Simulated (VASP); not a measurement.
# GaN in VASP: notebook, part 3 of 3

VASP 6.6.1. Earlier steps stand in the parts before.

## 5. Single point, r2SCAN (strain -0.025 along x and y, -0.025 along z)

The input, POSCAR:

```
GaN
1.0
    0.0000000000      2.1971630923      2.1971630923
    2.1971630923      0.0000000000      2.1971630923
    2.1971630923      2.1971630923      0.0000000000
Ga N
1 1
Direct
    0.0000000000      0.0000000000      0.0000000000
    0.7500000000      0.7500000000      0.7500000000
```

The input, INCAR.step1:

```
ALGO = Normal ; EDIFF = 1E-5
ENCUT = 1460 ; GGA = PE
GGA_COMPAT = False ; ISMEAR = 0
LASPH = True ; LCHARG = False
LREAL = False ; LWAVE = True
NBANDS = 16 ; NELM = 120
PREC = Accurate ; SIGMA = 0.05
```

The input, INCAR.step2:

```
ALGO = Normal ; EDIFF = 1E-6
ENCUT = 1460 ; GGA_COMPAT = False
ISIF = 2 ; ISMEAR = 0
ISTART = 1 ; LASPH = True
LCHARG = False ; LMIXTAU = True
LREAL = False ; LWAVE = False
METAGGA = R2SCAN ; NBANDS = 16
NELM = 120 ; PREC = Accurate
SIGMA = 0.05
```

The input, KPOINTS:

```
k-points
0
Gamma
  10 10 10
```

Potentials or basis: VASP PAW PBE potentials, release 64 (Ga_d, N_h).

Launch:

```sh
cat potpaw_PBE.64/Ga_d/POTCAR potpaw_PBE.64/N_h/POTCAR > POTCAR
cp INCAR.step1 INCAR
mpirun -np 1 vasp_std > vasp.out
cp INCAR.step2 INCAR
mpirun -np 1 vasp_std > vasp.out
```

OUTCAR:

```text
EDIFF = 1E-6
   ENCUT = 1460
   ISIF = 2
   ISMEAR = 0
   ISTART = 1
   LASPH = True
   LREAL = False
   METAGGA = R2SCAN
   NELM = 120
   PREC = Accurate

 ion  position               nearest neighbor table
   1  0.000  0.000  0.000-   2 1.90   2 1.90   2 1.90   2 1.90
   2  0.750  0.750  0.750-   1 1.90   1 1.90   1 1.90   1 1.90

  LATTYP: Found a face centered cubic cell.
 ALAT       =     4.3943261846

  Lattice vectors:

 A1 = (   0.0000000000,   2.1971630923,   2.1971630923)
 A2 = (   2.1971630923,   0.0000000000,   2.1971630923)
 A3 = (   2.1971630923,   2.1971630923,   0.0000000000)

Analysis of symmetry for initial positions (statically):
=====================================================================
 Subroutine PRICEL returns:
 Original cell was already a primitive cell.

 Routine SETGRP: Setting up the symmetry group for a
 face centered cubic supercell.

 Subroutine GETGRP returns: Found 24 space group operations
 (whereof 24 operations were pure point group operations)
 out of a pool of 48 trial point group operations.

The static configuration has the point symmetry T_d .

Analysis of symmetry for dynamics (positions and initial velocities):
=====================================================================
 Subroutine PRICEL returns:
 Original cell was already a primitive cell.

 Routine SETGRP: Setting up the symmetry group for a
 face centered cubic supercell.

 Subroutine GETGRP returns: Found 24 space group operations
 (whereof 24 operations were pure point group operations)
 out of a pool of 48 trial point group operations.

The dynamic configuration has the point symmetry T_d .

 Subroutine INISYM returns: Found 24 space group operations
 (whereof 24 operations are pure point group operations),
 and found     1 'primitive' translations

[... 102 lines left out ...]
   POTIM  = 0.5000    time-step for ionic-motion
   TEBEG  =    0.0;   TEEND  =   0.0 temperature during run
   PSTRESS=    0.0 pullay stress
   NELECT =      18.0000    total number of electrons
   NUPDOWN=      -1.0000    fix difference up-down
   EMIN   =  10.00;   EMAX   =-10.00  energy-range for DOS
   EFERMI =   0.00;   METHOD = LEGACY
   ISMEAR =     0;   SIGMA  =   0.05  broadening in eV -4-tet -1-fermi 0-gaus
   EFERMI_NEDOS =   21; number of points for ismear=-14 and -15
   IALGO  =     38    algorithm
   IMIX   =      4    mixing-type and parameters
     AMIX     =   0.40;   BMIX     =  1.00
     AMIX_MAG =   1.60;   BMIX_MAG =  1.00
  volume/ion in A,a.u.               =      10.61        71.58
  Fermi-wavevector in a.u.,A,eV,Ry     =   1.549863  2.928817 32.682228  2.402076
  Thomas-Fermi vector in A             =   2.654609
   LORBIT       =      0    0 simple, 1 ext, 2 COOP (PROOUT), +10 PAW based schemes
   METAGGA = R2SCAN    functional components
   LHFCALC =     F    Hartree Fock is set to
   AEXX    =    0.0000 exact exchange contribution
   IVDW    =     0    specifies the selected vdW correction
   LEPSILON=     F    determine dielectric tensor
   LRPA    =     F    only Hartree local field effects (RPA)
 non-spin polarized calculation
 Gauss-broadening in eV      SIGMA  =   0.05
  energy-cutoff  :     1460.00
  volume of cell :       21.21
 maximum number of plane-waves:      2733
   NGX = 19   NGY = 19   NGZ = 19

 number of electron      18.0000000 magnetization

 Free energy of the ion-electron system (eV)
  ---------------------------------------------------
  ext. energy  EPLUGINS =         0.00000000
  ---------------------------------------------------
  free energy    TOTEN  =       -21.81633850 eV

  energy without entropy =      -21.81633850  energy(sigma->0) =      -21.81633850

 E-fermi :   6.3973     XC(G=0): -13.0811

 val. band max:        6.1956708564   @ k =   0.0000   0.0000   0.0000
 cond. band min:       8.8196257662   @ k =   0.0000   0.0000   0.0000
 fundamental gap:      2.6239549098
 Fermi energy:         6.3973054071

 k-point     1 :       0.0000    0.0000    0.0000
  band No.  band energies     occupation
      1     -11.2234      2.00000
      2      -7.7187      2.00000
      3      -7.7187      2.00000
      4      -7.7187      2.00000
      5      -7.2774      2.00000
      6      -7.2774      2.00000
[... 433 lines left out ...]
      3      -7.4245      2.00000
      4      -7.4223      2.00000
      5      -7.2011      2.00000
      6      -6.5211      2.00000
[... 8 lines left out ...]
     15      30.3482      0.00000
     16      30.8584      0.00000

 [... further k-points ...]
[... 5 lines left out ...]
  --------------------------------------------------------------------------------------
  -------------------------------------------------------------------------------------
  Total        2.2708195      2.2708195      2.2708195      0.0000000      0.0000000     -0.0000000
  in kB      171.5048108    171.5048108    171.5048108      0.0000000      0.0000000     -0.0000000
  external PRESSURE =     171.5048108 kB  Pullay stress =       0.0000000 kB

 VOLUME and BASIS-vectors are now :
 -----------------------------------------------------------------------------
  energy-cutoff  :     1460.00
  volume of cell :       21.21
      direct lattice vectors                 reciprocal lattice vectors
     0.000000000  2.197163092  2.197163092    -0.227566175  0.227566175  0.227566175
     2.197163092  0.000000000  2.197163092     0.227566175 -0.227566175  0.227566175
     2.197163092  2.197163092  0.000000000     0.227566175  0.227566175 -0.227566175

 POSITION                                       TOTAL-FORCE (eV/Angst)
 -----------------------------------------------------------------------------------
      0.00000      0.00000      0.00000         0.000000      0.000000      0.000000
      3.29574      3.29574      3.29574        -0.000000     -0.000000     -0.000000
 -----------------------------------------------------------------------------------
    total drift:                                0.000000      0.000000      0.000000

  FREE ENERGIE OF THE ION-ELECTRON SYSTEM (eV)
  ---------------------------------------------------
  free  energy   TOTEN  =       -21.8163384986 eV

  energy  without entropy=      -21.8163384986  energy(sigma->0) =      -21.81633850
```

OUTCAR.step1:

```text
EDIFF = 1E-5
   ENCUT = 1460
   GGA = PE
   ISMEAR = 0
   LASPH = True
[... 676 lines left out ...]
 -----------------------------------------------------------------------------------
      0.00000      0.00000      0.00000        -0.000000     -0.000000     -0.000000
      3.29574      3.29574      3.29574         0.000000      0.000000      0.000000
 -----------------------------------------------------------------------------------
    total drift:                                0.000000      0.000000      0.000000

  FREE ENERGIE OF THE ION-ELECTRON SYSTEM (eV)
  ---------------------------------------------------
  free  energy   TOTEN  =       -12.0148430569 eV

  energy  without entropy=      -12.0148430569  energy(sigma->0) =      -12.01484306
```

It took 3.9 min on 1 thread of AMD EPYC 7R13 (Zen 3), shared host; peak memory 0.28 GiB.

Results:

```yaml
Free_energy: -21.8163 eV
Pressure: 17.2 GPa
Band_gap_on_the_k_mesh: 2.62 eV
```

Levels at points of the mesh, in eV from the valence-band top:
```
           k point  band 7  band 8  band 9  band 10  band 11  band 12
(0.00, 0.00, 0.00)    0.00    0.00    0.00     2.62    11.51    11.51
(0.50, 0.00, 0.00)   -7.68   -1.10   -1.10     5.71     9.84    11.41
(0.50, 0.50, 0.00)   -6.55   -3.07   -3.07     3.80     7.70    13.19
```

Caveat: the cell differs from its parent crystal (strain -0.025 along x and y, -0.025 along z); the cell stands under pressure; the PAW data sets were made with another functional, which shifts forces and pressure a little.

## 6. Single point, r2SCAN (strain -0.025 along x and y, +0.025 along z)

The input, POSCAR:

```
GaN
1.0
    0.0000000000      2.1971630923      2.3098381227
    2.1971630923      0.0000000000      2.3098381227
    2.1971630923      2.1971630923      0.0000000000
Ga N
1 1
Direct
    0.0000000000      0.0000000000      0.0000000000
    0.7500000000      0.7500000000      0.7500000000
```

The input, INCAR.step1:

```
ALGO     = Normal         # electronic algorithm
EDIFF    = 1E-5           # SCF threshold, eV
ENCUT    = 1460           # plane-wave cutoff, eV
GGA      = PE             # functional
GGA_COMPAT= False        
ISMEAR   = 0              # smearing method
LASPH    = True           # aspherical terms in the spheres
LCHARG   = False          # write CHGCAR
LREAL    = False          # projectors in reciprocal space
LWAVE    = True           # write WAVECAR
NBANDS   = 16             # bands
NELM     = 120            # most SCF steps
PREC     = Accurate       # precision mode
SIGMA    = 0.05           # smearing width, eV
```

The input, INCAR.step2:

```
ALGO     = Normal         # electronic algorithm
EDIFF    = 1E-6           # SCF threshold, eV
ENCUT    = 1460           # plane-wave cutoff, eV
GGA_COMPAT= False        
ISIF     = 2              # what is computed and relaxed
ISMEAR   = 0              # smearing method
ISTART   = 1            
LASPH    = True           # aspherical terms in the spheres
LCHARG   = False          # write CHGCAR
LMIXTAU  = True         
LREAL    = False          # projectors in reciprocal space
LWAVE    = False          # write WAVECAR
METAGGA  = R2SCAN         # meta-GGA
NBANDS   = 16             # bands
NELM     = 120            # most SCF steps
PREC     = Accurate       # precision mode
SIGMA    = 0.05           # smearing width, eV
```

KPOINTS is that of step 5.

Potentials or basis: VASP PAW PBE potentials, release 64 (Ga_d, N_h).

Launch:

```sh
cat potpaw_PBE.64/Ga_d/POTCAR potpaw_PBE.64/N_h/POTCAR > POTCAR
cp INCAR.step1 INCAR
mpirun -np 1 vasp_std > vasp.out
cp INCAR.step2 INCAR
mpirun -np 1 vasp_std > vasp.out
```

Run time: 6.2 min. Hardware: 1 thread of Intel Xeon Platinum 8488C (Sapphire Rapids), shared host; peak memory 0.39 GiB.

It converged, with:

```
Free energy            : -21.8753 eV
Pressure               : 4.9 GPa
Band gap on the k mesh : 2.20 eV
```

Stress tensor (GPa, compression positive):
```
7.34 0.00 0.00
0.00 7.34 0.00
0.00 0.00 0.10
```

Levels at points of the mesh, in eV from the valence-band top:
| k point | band 5 | band 6 | band 7 | band 8 | band 9 | band 10 | band 11 | band 12 | band 13 | band 14 |
| --- | --- | --- | --- | --- | --- | --- | --- | --- | --- | --- |
| (0.00, 0.00, 0.00) | -13.57 | -13.57 | -0.26 | 0.00 | 0.00 | 2.20 | 11.06 | 11.06 | 11.21 | 18.76 |
| (0.50, 0.00, 0.00) | -13.50 | -12.43 | -7.41 | -1.32 | -0.91 | 5.19 | 9.50 | 10.77 | 11.46 | 16.60 |
| (0.50, 0.50, 0.00) | -13.50 | -12.24 | -6.78 | -2.69 | -2.69 | 3.95 | 7.88 | 12.19 | 15.33 | 15.33 |
| (0.50, 0.00, 0.50) | -13.48 | -11.97 | -6.22 | -3.09 | -3.06 | 3.59 | 7.04 | 12.93 | 14.41 | 15.68 |

Caveat: the cell differs from its parent crystal (strain -0.025 along x and y, +0.025 along z); the stress differs along the axes, from 0 to 7 GPa; the PAW data sets were made with another functional, which shifts forces and pressure a little.

## 7. Summary

| cell | gap on the mesh (eV) | pressure (GPa) |
| --- | --- | --- |
| a = 3.147, b = 3.147, c = 3.107 Å, angles 60.4, 60.4, 59.2°, 2 atoms | 2.41 | 10.7 |
| a = 3.227, b = 3.227, c = 3.267 Å, angles 59.6, 59.6, 60.8°, 2 atoms | 1.72 | -8.7 |
| a = 3.147, b = 3.147, c = 3.187 Å, angles 59.6, 59.6, 60.8°, 2 atoms | 2.21 | 4.9 |
| a = 3.107 Å, angles 60.0°, 2 atoms | 2.62 | 17.2 |
| a = 3.188, b = 3.188, c = 3.107 Å, angles 60.8, 60.8, 58.3°, 2 atoms | 2.20 | 4.9 |

Alike in all rows: task single point; level r2SCAN; potentials or basis VASP PAW PBE potentials, release 64 (Ga_d, N_h); no spin polarisation; k mesh 10 × 10 × 10; cutoff (eV) 1460; smearing gaussian 0.05 eV.

Caveats: the PAW data sets were made with another functional, which shifts forces and pressure a little; the cell stands under pressure (at least some runs); the cell stands under tension (at least some runs); the stress differs along the axes, from 0 to 7 GPa (at least some runs).

Total energies depend on the potentials used, so only differences within one code and one set of settings carry meaning.
